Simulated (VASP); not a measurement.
# Al2BN3 (I-4m2) in VASP: notebook

The runs below take Al2BN3 through single point, relaxation of cell and atoms, with PBE.

All numbers are computed with VASP 6.6.1; they aren't measurements. Logs are shortened: lines on timing, memory, paths and dates and some standing lists are left out, and cuts for length are marked.

## Step 1: The cell of the first run

Symmetry: I-4m2, No. 119, tetragonal system. The conventional cell has a = 2.908 Å, b = 2.908 Å, c = 12.762 Å, α = 90.00°, β = 90.00°, γ = 90.00°. Al (site symmetry 2mm) has 4 N at 1.86 to 1.87 Å within 2.5 Å. Within 2.2 Å of B (site symmetry -4m2) lie 4 N at 1.69 Å. Within 2.2 Å of N (site symmetry 2mm) lie 2 B at 1.69 Å and 2 Al at 1.87 Å. Within 2.5 Å of N (site symmetry -4m2) lie 4 Al at 1.86 Å.

## Step 2: Single point, PBE

Contents of INCAR:

```
  ALGO = Normal
  EDIFF = 1E-6
  ENCUT = 520
  GGA = PE
  ISIF = 2
  ISMEAR = 0
  LASPH = True
  LCHARG = False
  LREAL = False
  LWAVE = False
  NBANDS = 21
  NELM = 80
  PREC = Accurate
  SIGMA = 0.02
```

Contents of KPOINTS:

```
k-points
0
Gamma
  12 12 12
```

Contents of POSCAR:

```
Al2BN3
1.0
   -1.4541421029      1.4541421029      6.3808801067
    1.4541421029     -1.4541421029      6.3808801067
    1.4541421029      1.4541421029     -6.3808801067
Al B N
2 1 3
Direct
    0.6587987448      0.6587987448      0.0000000000
    0.3412012552      0.3412012552      0.0000000000
    0.0000000000      0.0000000000      0.0000000000
    0.4329598636      0.9329598636      0.5000000000
    0.0670401364      0.5670401364      0.5000000000
    0.7500000000      0.2500000000      0.5000000000
```

Potentials or basis: VASP PAW PBE potentials, release 64 (Al, B, N).

On the command line:

```console
cat potpaw_PBE.64/Al/POTCAR potpaw_PBE.64/B/POTCAR potpaw_PBE.64/N/POTCAR > POTCAR
mpirun -np 1 vasp_std > vasp.out
```

OUTCAR:

```text
EDIFF = 1E-6
   ENCUT = 520
   GGA = PE
   ISIF = 2
   ISMEAR = 0
   LASPH = True
   LREAL = False
   NELM = 80
   PREC = Accurate

 ion  position               nearest neighbor table
   1  0.659  0.659  0.000-   6 1.86   6 1.86   5 1.87   5 1.87   2 3.11   2 3.11   2 3.11   2 3.11

   2  0.341  0.341  0.000-   6 1.86   6 1.86   4 1.87   4 1.87   1 3.11   1 3.11   1 3.11   1 3.11

   3  0.000  0.000  0.000-   4 1.69   5 1.69   5 1.69   4 1.69
   4  0.433  0.933  0.500-   3 1.69   3 1.69   2 1.87   2 1.87
   5  0.067  0.567  0.500-   3 1.69   3 1.69   1 1.87   1 1.87
   6  0.750  0.250  0.500-   2 1.86   1 1.86   2 1.86   1 1.86

  LATTYP: Found a body centered tetragonal cell.
 ALAT       =     2.9082842058
 C/A-ratio  =     4.3880719044

  Lattice vectors:

 A1 = (  -1.4541421029,   1.4541421029,   6.3808801067)
 A2 = (   1.4541421029,  -1.4541421029,   6.3808801067)
 A3 = (   1.4541421029,   1.4541421029,  -6.3808801067)

Analysis of symmetry for initial positions (statically):
=====================================================================
 Subroutine PRICEL returns:
 Original cell was already a primitive cell.

 Routine SETGRP: Setting up the symmetry group for a
 body centered tetragonal supercell.

 Subroutine GETGRP returns: Found  8 space group operations
 (whereof  8 operations were pure point group operations)
 out of a pool of 16 trial point group operations.

The static configuration has the point symmetry D_2d.

Analysis of symmetry for dynamics (positions and initial velocities):
=====================================================================
 Subroutine PRICEL returns:
 Original cell was already a primitive cell.

 Routine SETGRP: Setting up the symmetry group for a
 body centered tetragonal supercell.

 Subroutine GETGRP returns: Found  8 space group operations
 (whereof  8 operations were pure point group operations)
 out of a pool of 16 trial point group operations.

The dynamic configuration has the point symmetry D_2d.

 Subroutine INISYM returns: Found  8 space group operations
 (whereof  8 operations are pure point group operations),
 and found     1 'primitive' translations

----------------------------------------------------------------------------------------

                                     Primitive cell

  volume of cell :      53.9702

  direct lattice vectors                    reciprocal lattice vectors
    -1.454142103  1.454142103  6.380880107     0.000000000  0.343845350  0.078359096
     1.454142103 -1.454142103  6.380880107     0.343845350  0.000000000  0.078359096
     1.454142103  1.454142103 -6.380880107     0.343845350  0.343845350  0.000000000

  length of vectors
     6.704080060  6.704080060  6.704080060     0.352660988  0.352660988  0.486270757

  position of ions in fractional coordinates (direct lattice)
     0.658798745  0.658798745  0.000000000
     0.341201255  0.341201255  0.000000000
     0.000000000  0.000000000  0.000000000
     0.432959864  0.932959864  0.500000000
     0.067040136  0.567040136  0.500000000
     0.750000000  0.250000000  0.500000000

  ion indices of the primitive-cell ions
   primitive index   ion index
                 1           1
                 2           2
                 3           3
                 4           4
                 5           5
                 6           6

----------------------------------------------------------------------------------------

 KPOINTS: k-points

Automatic generation of k-mesh.
 Grid dimensions read from file:
 generate k-points for:   12   12   12

 Generating k-lattice:

  Cartesian coordinates                     Fractional coordinates (reciprocal lattice)
     0.000000000  0.028653779  0.006529925     0.083333333  0.000000000  0.000000000
     0.028653779  0.000000000  0.006529925     0.000000000  0.083333333  0.000000000
     0.028653779  0.028653779  0.000000000     0.000000000  0.000000000  0.083333333

  Length of vectors
     0.029388416  0.029388416  0.040522563

  Shift w.r.t. Gamma in fractional coordinates (k-lattice)
     0.000000000  0.000000000  0.000000000

 Subroutine IBZKPT returns following result:
 ===========================================

 Found    163 irreducible k-points:

 Following reciprocal coordinates:
            Coordinates               Weight
  0.000000  0.000000  0.000000      1.000000
  0.083333 -0.000000  0.000000      8.000000
  0.166667 -0.000000  0.000000      8.000000
  0.250000 -0.000000  0.000000      8.000000
  0.333333 -0.000000  0.000000      8.000000
  0.416667 -0.000000  0.000000      8.000000
[... 16 lines left out ...]
  0.500000  0.166667  0.000000     16.000000
 -0.416667  0.166667 -0.000000     16.000000
 [... further k-points ...]
   k-points           NKPTS =    163   k-points in BZ     NKDIM =    163   number of bands    NBANDS=     21
   number of dos      NEDOS =    301   number of ions     NIONS =      6
   total plane-waves  NPLWV = 125000
   dimension x,y,z NGX =    50 NGY =   50 NGZ =   50
   dimension x,y,z NGXF=   100 NGYF=  100 NGZF=  100
   ions per type =               2   1   3
   NGX,Y,Z   is equivalent  to a cutoff of  12.40, 12.40, 12.40 a.u.
   NGXF,Y,Z  is equivalent  to a cutoff of  24.80, 24.80, 24.80 a.u.
 SYSTEM =  unknown system
   PREC   = accura    normal or accurate (medium, high low for compatibility)
   ISTART =      0    job   : 0-new  1-cont  2-samecut
   ICHARG =      2    charge: 1-file 2-atom 10-const
   ISPIN  =      1    spin polarized calculation?
   LNONCOLLINEAR =      F non collinear calculations
   LSORBIT =      F    spin-orbit coupling
   LASPH  =      T    aspherical Exc in radial PAW
   ENCUT  =  520.0 eV  38.22 Ry    6.18 a.u.  12.47 12.47 12.47*2*pi/ulx,y,z
   NELM   =     80;   NELMIN=  2; NELMDL= -5     # of ELM steps
   EDIFF  = 0.1E-05   stopping-criterion for ELM
   LREAL  =      F    real-space projection
   EDIFFG = 0.1E-04   stopping-criterion for IOM
   NSW    =      0    number of steps for IOM
   IBRION =     -1    ionic relax: 0-MD 1-quasi-New 2-CG
   NFREE  =      0    steps in history (QN), initial steepest desc. (CG)
   ISIF   =      2    stress and relaxation
   ISYM   =      2    0-nonsym 1-usesym 2-fastsym
   POTIM  = 0.5000    time-step for ionic-motion
   TEBEG  =    0.0;   TEEND  =   0.0 temperature during run
   PSTRESS=    0.0 pullay stress
   NELECT =      24.0000    total number of electrons
   NUPDOWN=      -1.0000    fix difference up-down
   EMIN   =  10.00;   EMAX   =-10.00  energy-range for DOS
   EFERMI =   0.00;   METHOD = LEGACY
   ISMEAR =     0;   SIGMA  =   0.02  broadening in eV -4-tet -1-fermi 0-gaus
   EFERMI_NEDOS =   21; number of points for ismear=-14 and -15
   IALGO  =     38    algorithm
   IMIX   =      4    mixing-type and parameters
     AMIX     =   0.40;   BMIX     =  1.00
     AMIX_MAG =   1.60;   BMIX_MAG =  1.00
  volume/ion in A,a.u.               =       9.00        60.70
  Fermi-wavevector in a.u.,A,eV,Ry     =   1.249570  2.361344 21.244469  1.561424
  Thomas-Fermi vector in A             =   2.383604
   LORBIT       =      0    0 simple, 1 ext, 2 COOP (PROOUT), +10 PAW based schemes
   GGA     = PE    functional components
   LHFCALC =     F    Hartree Fock is set to
   AEXX    =    0.0000 exact exchange contribution
   IVDW    =     0    specifies the selected vdW correction
   LEPSILON=     F    determine dielectric tensor
   LRPA    =     F    only Hartree local field effects (RPA)
 non-spin polarized calculation
 Gauss-broadening in eV      SIGMA  =   0.02
  energy-cutoff  :      520.00
  volume of cell :       53.97
 maximum number of plane-waves:      1483
 NGX is ok and might be reduce to    50

 number of electron      24.0000000 magnetization

 Free energy of the ion-electron system (eV)
  ---------------------------------------------------
  ext. energy  EPLUGINS =         0.00000000
  ---------------------------------------------------
  free energy    TOTEN  =       -45.51250527 eV

  energy without entropy =      -45.51250527  energy(sigma->0) =      -45.51250527

 E-fermi :   6.6540     XC(G=0): -11.3644

 val. band max:        6.5597920800   @ k =   0.0000   0.0000   0.0000
 cond. band min:       9.5431666395   @ k =   0.5000   0.5000   0.0000
 fundamental gap:      2.9833745595
 Fermi energy:         6.6540451075

 k-point     1 :       0.0000    0.0000    0.0000
  band No.  band energies     occupation
      1     -10.1044      2.00000
      2      -8.0218      2.00000
      3      -7.3380      2.00000
      4       1.5881      2.00000
      5       1.7174      2.00000
      6       3.1355      2.00000
[... 13 lines left out ...]
     20      17.3703      0.00000
     21      17.9604      0.00000

 k-point     2 :       0.0833   -0.0000    0.0000
  band No.  band energies     occupation
      1     -10.0202      2.00000
      2      -7.9912      2.00000
      3      -7.2723      2.00000
      4       1.3115      2.00000
      5       1.7357      2.00000
      6       3.0539      2.00000
[... 13 lines left out ...]
     20      17.3941      0.00000
     21      17.9982      0.00000

 k-point     3 :       0.1667   -0.0000    0.0000
  band No.  band energies     occupation
      1      -9.7714      2.00000
      2      -7.8934      2.00000
      3      -7.1109      2.00000
      4       0.7222      2.00000
      5       1.4739      2.00000
      6       2.9923      2.00000
[... 13 lines left out ...]
     20      17.1789      0.00000
     21      18.2492      0.00000
[... 457 lines left out ...]
 k-point    23 :       0.5000    0.1667    0.0000
  band No.  band energies     occupation
      1      -7.5526      2.00000
      2      -7.3238      2.00000
      3      -7.0237      2.00000
      4      -0.8624      2.00000
      5       0.3308      2.00000
      6       1.2282      2.00000
[... 13 lines left out ...]
     20      18.0434      0.00000
     21      18.8061      0.00000

 k-point    24 :      -0.4167    0.1667   -0.0000
  band No.  band energies     occupation
      1      -8.0215      2.00000
      2      -7.1157      2.00000
      3      -6.9555      2.00000
      4      -0.7953      2.00000
      5       0.3202      2.00000
      6       1.6558      2.00000
[... 13 lines left out ...]
     20      17.8323      0.00000
     21      18.9069      0.00000

 [... further k-points ...]

------------------------ aborting loop because EDIFF is reached ----------------------------------------

  FORCE on cell =-STRESS in cart. coord.  units (eV):
  Direction    XX          YY          ZZ          XY          YZ          ZX
  --------------------------------------------------------------------------------------
  -------------------------------------------------------------------------------------
  Total       -0.0664491     -0.0664491     -0.0959406      0.0000000      0.0000000      0.0000000
  in kB       -1.9726287     -1.9726287     -2.8481227      0.0000000      0.0000000      0.0000000
  external PRESSURE =      -2.2644600 kB  Pullay stress =       0.0000000 kB

 VOLUME and BASIS-vectors are now :
 -----------------------------------------------------------------------------
  energy-cutoff  :      520.00
  volume of cell :       53.97
      direct lattice vectors                 reciprocal lattice vectors
    -1.454142103  1.454142103  6.380880107     0.000000000  0.343845350  0.078359096
     1.454142103 -1.454142103  6.380880107     0.343845350  0.000000000  0.078359096
     1.454142103  1.454142103 -6.380880107     0.343845350  0.343845350  0.000000000

 POSITION                                       TOTAL-FORCE (eV/Angst)
 -----------------------------------------------------------------------------------
      0.00000      0.00000      8.40743        -0.000000      0.000000      0.002205
      0.00000      0.00000      4.35433        -0.000000      0.000000     -0.002205
      0.00000      0.00000      0.00000        -0.000000      0.000000      0.000000
      1.45414      0.00000      5.52533         0.000000     -0.000000     -0.013305
      1.45414      0.00000      0.85555         0.000000     -0.000000      0.013305
     -0.00000      1.45414      3.19044        -0.000000      0.000000     -0.000000
 -----------------------------------------------------------------------------------
    total drift:                               -0.000000      0.000000      0.000000

  FREE ENERGIE OF THE ION-ELECTRON SYSTEM (eV)
  ---------------------------------------------------
  free  energy   TOTEN  =       -45.5125052651 eV

  energy  without entropy=      -45.5125052651  energy(sigma->0) =      -45.51250527
```

It took 5.6 min on 1 thread of Intel Xeon 6975P-C (Granite Rapids), shared host; peak memory 0.44 GiB.

What came out:

```yaml
Free_energy: -45.5125 eV
Pressure: -0.2 GPa
Largest_force: 0.013 eV/Å
Band_gap_on_the_k_mesh: 2.98 eV (least direct gap 3.25 eV)
```

Forces on the atoms (eV/Å):
```
Al   0.000  0.000  0.002
Al   0.000  0.000 -0.002
B    0.000  0.000  0.000
N    0.000  0.000 -0.013
N    0.000  0.000  0.013
N    0.000  0.000  0.000
```

A k mesh can miss the band edges.

(Continued in part 2 of 2.)
